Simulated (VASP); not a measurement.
# Rb4Li2AsO8 (a cell with a defect) in VASP: single point with PBE

Aim: the single point of Rb4Li2AsO8 (a cell with a defect) with PBE.

Everything below comes from runs of VASP 6.6.1. Logs are shortened: lines on timing, memory, paths and dates and some standing lists are left out, and cuts for length are marked.

**1. The cell of the first run**

The cell holds a defect, 15 atoms: a = 5.960 Å, b = 6.560 Å, c = 8.153 Å, α = 90.08°, β = 90.38°, γ = 63.63°.

**2. Single point, PBE, collinear spin**

Contents of INCAR:

```
SYSTEM = Rb4Li2AsO8
ALGO = Normal ; EDIFF = 1E-6
ENCUT = 520 ; GGA = PE
ISIF = 2 ; ISMEAR = -1
ISPIN = 2 ; LASPH = .True.
LCHARG = .False. ; LORBIT = 11
LREAL = Auto ; LWAVE = .False.
MAGMOM = 0 0.01 0.01 0.01 0 0.12 1.36 0.11 1.2 0.02 1.47 0.02 1.39 0 0 ; NBANDS = 64
NELECT = 94.0 ; NELM = 150
PREC = Accurate ; SIGMA = 0.1
```

Contents of KPOINTS:

```
k-points
0
Gamma
  4 3 3
  0 0 0
```

Contents of POSCAR:

```
Rb4Li2AsO8
1.0
    5.9599260000      0.0330060000      0.0196430000
    2.9467610000     -5.8612700000      0.0043690000
   -0.0267390000     -0.0073790000     -8.1528410000
Rb As O Li
4 1 8 2
Direct
    0.3977100000      0.2000440000      0.9951630000
    0.5833680000      0.7947320000      0.4924680000
    0.9325670000      0.1233390000      0.3390920000
    0.0289290000      0.9121560000      0.8467550000
    0.3127800000      0.3677400000      0.5568990000
    0.1755970000      0.6801050000      0.5095610000
    0.8157300000      0.3074680000      0.0411250000
    0.3553100000      0.2744070000      0.3350530000
    0.6483440000      0.7141680000      0.8713660000
    0.1400050000      0.2706650000      0.6647170000
    0.8758130000      0.6985970000      0.1472870000
    0.5828980000      0.2711370000      0.6520990000
    0.3994190000      0.7349340000      0.1635550000
    0.7877340000      0.4313910000      0.7760360000
    0.2256960000      0.5584670000      0.2663890000
```

Potentials or basis: VASP PAW PBE potentials, release 64 (Rb_sv, As, O, Li_sv).

The run is started by

```console
$ cat potpaw_PBE.64/Rb_sv/POTCAR potpaw_PBE.64/As/POTCAR potpaw_PBE.64/O/POTCAR potpaw_PBE.64/Li_sv/POTCAR > POTCAR
$ mpirun -np 1 vasp_std > vasp.out
```

OUTCAR:

```text
SYSTEM = Rb4Li2AsO8
   EDIFF = 1E-6
   ENCUT = 520
   GGA = PE
   ISIF = 2
   ISMEAR = -1
   ISPIN = 2
   LASPH = .True.
   LORBIT = 11
   LREAL = Auto
   NELECT = 94.0
   NELM = 150
   PREC = Accurate

 ion  position               nearest neighbor table
   1  0.398  0.200  0.995-   8 2.81   7 2.90  10 3.02   9 3.03  15 3.06  12 3.12   7 3.24  13 3.34
                            11 3.48  11 3.59   4 3.60   4 3.68   5 3.70  14 3.71  14 3.75  13 3.77
   2  0.583  0.795  0.492-   6 2.85  13 2.98   8 3.10   9 3.13  14 3.15  11 3.23   6 3.27  10 3.38
                            12 3.38   5 3.41  15 3.64  12 3.68   3 3.71   3 3.82  10 3.82   5 3.84
   3  0.933  0.123  0.339-   7 2.66   6 2.95   8 3.09   8 3.13  13 3.17  12 3.17  10 3.24  11 3.34
                            15 3.38   2 3.71   5 3.75   5 3.77   2 3.82  15 3.94  14 4.00  15 4.00
   4  0.029  0.912  0.847-   7 2.82   6 3.08   9 3.08  12 3.09  10 3.09  14 3.11  11 3.16  13 3.25
                             9 3.33   1 3.60   1 3.68   5 3.98  15 4.00  14 4.04   3 4.20   2 4.21
   5  0.313  0.368  0.557-  12 1.64  10 1.68   6 1.88   8 1.89  15 2.62   2 3.41   1 3.70   3 3.75
                             3 3.77   2 3.84   4 3.98   2 4.02
   6  0.176  0.680  0.510-   5 1.88  15 2.11   2 2.85   3 2.95   4 3.08   2 3.27
   7  0.816  0.307  0.041-   3 2.66   4 2.82   1 2.90   1 3.24
   8  0.355  0.274  0.335-  15 1.76   5 1.89   1 2.81   3 3.09   2 3.10   3 3.13
   9  0.648  0.714  0.871-  14 1.84   1 3.03   4 3.08   2 3.13   4 3.33
  10  0.140  0.271  0.665-   5 1.68  14 2.10   1 3.02   4 3.09   3 3.24   2 3.38   2 3.82
  11  0.876  0.699  0.147-  15 2.10   4 3.16   2 3.23   3 3.34   1 3.48   1 3.59
  12  0.583  0.271  0.652-   5 1.64  14 2.18   4 3.09   1 3.12   3 3.17   2 3.38   2 3.68
  13  0.399  0.735  0.164-  15 2.05   2 2.98   3 3.17   4 3.25   1 3.34   1 3.77
  14  0.788  0.431  0.776-   9 1.84  10 2.10  12 2.18   4 3.11   2 3.15   1 3.71   1 3.75   3 4.00
                             4 4.04
  15  0.226  0.558  0.266-   8 1.76  13 2.05  11 2.10   6 2.11   5 2.62   1 3.06   3 3.38   2 3.64
                             2 3.91   3 3.94   3 4.00   4 4.00

  LATTYP: Found a triclinic cell.
 ALAT       =     5.9600497623
 B/A-ratio  =     1.1007170101
 C/A-ratio  =     1.3679228383
 COS(alpha) =     0.0013305051
 COS(beta)  =     0.0065803995
 COS(gamma) =     0.4442240038

  Lattice vectors:

 A1 = (  -5.9599260000,  -0.0330060000,  -0.0196430000)
 A2 = (  -2.9467610000,   5.8612700000,  -0.0043690000)
 A3 = (  -0.0267390000,  -0.0073790000,  -8.1528410000)

Analysis of symmetry for initial positions (statically):
=====================================================================
 Subroutine PRICEL returns:
 Original cell was already a primitive cell.

 Routine SETGRP: Setting up the symmetry group for a
 triclinic supercell.

 Subroutine GETGRP returns: Found  1 space group operations
 (whereof  1 operations were pure point group operations)
 out of a pool of  2 trial point group operations.

The static configuration has the point symmetry C_1 .

Analysis of symmetry for dynamics (positions and initial velocities):
=====================================================================
 Subroutine PRICEL returns:
 Original cell was already a primitive cell.

 Routine SETGRP: Setting up the symmetry group for a
 triclinic supercell.

 Subroutine GETGRP returns: Found  1 space group operations
 (whereof  1 operations were pure point group operations)
 out of a pool of  2 trial point group operations.

The dynamic configuration has the point symmetry C_1 .

Analysis of structural, dynamic, and magnetic symmetry:
=====================================================================
 Subroutine PRICEL returns:
 Original cell was already a primitive cell.

 Routine SETGRP: Setting up the symmetry group for a
 triclinic supercell.

 Subroutine GETGRP returns: Found  1 space group operations
 (whereof  1 operations were pure point group operations)
 out of a pool of  2 trial point group operations.

The overall configuration has the point symmetry C_1 .

 Subroutine INISYM returns: Found  1 space group operations
 (whereof  1 operations are pure point group operations),
 and found     1 'primitive' translations

----------------------------------------------------------------------------------------

                                     Primitive cell

  volume of cell :     285.5907

  direct lattice vectors                    reciprocal lattice vectors
[... 121 lines left out ...]
   EFERMI =   0.00;   METHOD = LEGACY
   ISMEAR =    -1;   SIGMA  =   0.10  broadening in eV -4-tet -1-fermi 0-gaus
   EFERMI_NEDOS =   21; number of points for ismear=-14 and -15
   IALGO  =     38    algorithm
   IMIX   =      4    mixing-type and parameters
     AMIX     =   0.40;   BMIX     =  1.00
     AMIX_MAG =   1.60;   BMIX_MAG =  1.00
  volume/ion in A,a.u.               =      19.04       128.48
  Fermi-wavevector in a.u.,A,eV,Ry     =   1.130324  2.136002 17.383230  1.277631
  Thomas-Fermi vector in A             =   2.267020
   LORBIT       =     11    0 simple, 1 ext, 2 COOP (PROOUT), +10 PAW based schemes
   GGA     = PE    functional components
   LHFCALC =     F    Hartree Fock is set to
   AEXX    =    0.0000 exact exchange contribution
   IVDW    =     0    specifies the selected vdW correction
   LEPSILON=     F    determine dielectric tensor
   LRPA    =     F    only Hartree local field effects (RPA)
 spin polarized calculation
  energy-cutoff  :      520.00
  volume of cell :      285.59
 maximum number of plane-waves:      7706
 NGX is ok and might be reduce to    48
   NGX = 23   NGY = 25   NGZ = 31

 number of electron      94.0000007 magnetization       5.9333818

 Free energy of the ion-electron system (eV)
  ---------------------------------------------------
  ext. energy  EPLUGINS =         0.00000000
  ---------------------------------------------------
  free energy    TOTEN  =       -66.31243906 eV

  energy without entropy =      -66.08977125  energy(sigma->0) =      -66.20110515

 E-fermi :  -0.8706     XC(G=0):  -8.2476

 val. band max:       -0.9111319050   @ k =   0.0000   0.0000   0.0000
 cond. band min:      -0.8476611088   @ k =   0.5000   0.0000   0.3333
 fundamental gap:      0.0634707962
 Fermi energy:        -0.8705864045

 spin component 1

 k-point     1 :       0.0000    0.0000    0.0000
  band No.  band energies     occupation
      1     -44.0545      1.00000
      2     -43.5164      1.00000
      3     -25.5454      1.00000
      4     -25.4860      1.00000
      5     -25.2392      1.00000
      6     -25.1639      1.00000
[... 1167 lines left out ...]
     58       6.8450      0.00000
     59       7.1799      0.00000
 Fermi energy:        -0.8705864045

 spin component 2

 k-point     1 :       0.0000    0.0000    0.0000
  band No.  band energies     occupation
      1     -44.0603      1.00000
      2     -43.5157      1.00000
      3     -25.5363      1.00000
      4     -25.4809      1.00000
      5     -25.2370      1.00000
      6     -25.1544      1.00000
[... 1167 lines left out ...]
     58       7.0122      0.00000
     59       7.3135      0.00000
 [bands above 59 left out]

------------------------ aborting loop because EDIFF is reached ----------------------------------------

  FORCE on cell =-STRESS in cart. coord.  units (eV):
  Direction    XX          YY          ZZ          XY          YZ          ZX
  --------------------------------------------------------------------------------------
  -------------------------------------------------------------------------------------
  Total       -2.9114920     -6.8558085    -10.1424233      1.2641107     -0.8280823     -1.4818126
  in kB      -16.3336095    -38.4614133    -56.8994796      7.0917216     -4.6455812     -8.3130395
  external PRESSURE =     -37.2315008 kB  Pullay stress =       0.0000000 kB

 VOLUME and BASIS-vectors are now :
 -----------------------------------------------------------------------------
  energy-cutoff  :      520.00
  volume of cell :      285.59
      direct lattice vectors                 reciprocal lattice vectors
     5.959926000  0.033006000  0.019643000     0.167323513  0.084121645 -0.000624911
     2.946761000 -5.861270000  0.004369000     0.000941724 -0.170137923  0.000150900
    -0.026739000 -0.007379000 -8.152841000     0.000403645  0.000111503 -0.122658055

 POSITION                                       TOTAL-FORCE (eV/Angst)
 -----------------------------------------------------------------------------------
      2.93319     -1.16673     -8.10472        -0.149760      0.159410     -0.034646
      5.80555     -4.64252     -4.00008         0.217432      0.033473      0.166363
      5.91241     -0.69465     -2.74571        -0.009369     -0.035694     -0.370565
      2.83768     -5.35169     -6.89891         0.092840      0.494197      0.261693
      2.93290     -2.14921     -4.53256        -1.012861     -2.702228      3.879723
      3.03703     -3.98424     -4.14795        -0.454229      2.222217     -0.583529
      5.76663     -1.77553     -0.31792         0.219836     -0.989564      0.649276
      2.91727     -1.59912     -2.72346        -0.151208      0.375073     -2.719868
      5.94527     -4.17096     -7.08825         0.027369     -0.216880     -0.842295
      1.61423     -1.58672     -5.41540        -1.466133     -0.201469     -0.264720
      7.27444     -4.06685     -1.18055        -0.486141      0.233394      0.455416
      4.25557     -1.57478     -5.30383         2.895653      0.630778     -1.236658
      4.54181     -4.29567     -1.32238         0.280947      0.194719      0.398567
      5.94529     -2.50823     -6.30954        -0.047023      0.811038      0.054366
      2.98368     -3.26784     -2.16495         0.042648     -1.008463      0.186878
 -----------------------------------------------------------------------------------
    total drift:                               -0.001482     -0.012208     -0.012968

  FREE ENERGIE OF THE ION-ELECTRON SYSTEM (eV)
  ---------------------------------------------------
  free  energy   TOTEN  =       -66.3124390616 eV

  energy  without entropy=      -66.0897712461  energy(sigma->0) =      -66.20110515

 total charge

# of ion       s       p       d       tot
------------------------------------------
    1        1.937   5.346   0.021   7.304
    2        1.938   5.344   0.021   7.302
    3        1.938   5.345   0.024   7.307
    4        1.937   5.345   0.019   7.300
    5        1.102   1.399   0.377   2.878
    6        1.578   3.329   0.000   4.907
    7        1.601   3.101   0.000   4.701
    8        1.576   3.365   0.000   4.941
    9        1.599   3.111   0.000   4.709
   10        1.573   3.437   0.000   5.010
   11        1.605   3.047   0.000   4.652
   12        1.574   3.470   0.000   5.044
   13        1.603   3.067   0.000   4.670
   14        2.018   0.048   0.000   2.066
   15        2.028   0.067   0.000   2.096
--------------------------------------------------
tot         25.606  48.821   0.461  74.889

 magnetization (x)

# of ion       s       p       d       tot
------------------------------------------
    1       -0.001   0.003  -0.001   0.002
    2       -0.000   0.005   0.000   0.005
    3        0.000   0.008   0.000   0.009
    4       -0.000   0.009   0.000   0.009
    5       -0.001  -0.004  -0.001  -0.006
    6        0.002   0.100   0.000   0.102
    7        0.014   1.062   0.000   1.077
    8        0.001   0.097   0.000   0.099
    9        0.016   1.063   0.000   1.080
   10        0.000   0.019   0.000   0.019
   11        0.017   1.194   0.000   1.212
   12        0.000   0.022   0.000   0.023
   13        0.016   1.146   0.000   1.162
   14       -0.001  -0.001   0.000  -0.002
   15        0.000   0.000   0.000   0.000
--------------------------------------------------
tot          0.063   4.726  -0.001   4.788
```

It took 28 min on 1 thread of Intel Xeon Platinum 8259CL at 2.50GHz (Skylake/Cascade Lake), shared host; peak memory 0.77 GiB.

Results:

```
Free energy                                           : -66.3124 eV
Largest force                                         : 4.835 eV/Å
Net moment                                            : 5.93 μB per cell
Site moments                                          : Rb +0.00, +0.01; As -0.01; O +0.10, +1.08, +0.02, +1.21, +1.16; Li -0.00, +0.00 μB
Valence electrons inside the program's atomic spheres : Rb 7.30, 7.31; As 2.88; O 4.91, 4.70, 4.94, 4.71, 5.01, 4.65, 5.04, 4.67; Li 2.07, 2.10
```

Forces in eV/Å, atoms in the order of the input:
```
Rb  -0.150  0.159 -0.035
Rb   0.217  0.033  0.166
Rb  -0.009 -0.036 -0.371
Rb   0.093  0.494  0.262
As  -1.013 -2.702  3.880
O   -0.454  2.222 -0.584
O    0.220 -0.990  0.649
O   -0.151  0.375 -2.720
O    0.027 -0.217 -0.842
O   -1.466 -0.201 -0.265
O   -0.486  0.233  0.455
O    2.896  0.631 -1.237
O    0.281  0.195  0.399
Li  -0.047  0.811  0.054
Li   0.043 -1.008  0.187
```

Caveat: the cell carries a net charge on a neutralising background, which shifts energy and pressure; the cell is charged against a uniform background, so pressure and absolute levels hang on convention; the cutoff is under 1.25 times the usual one of these potentials, so pressure, stress and relaxed cells hold a basis-set (Pulay) error.
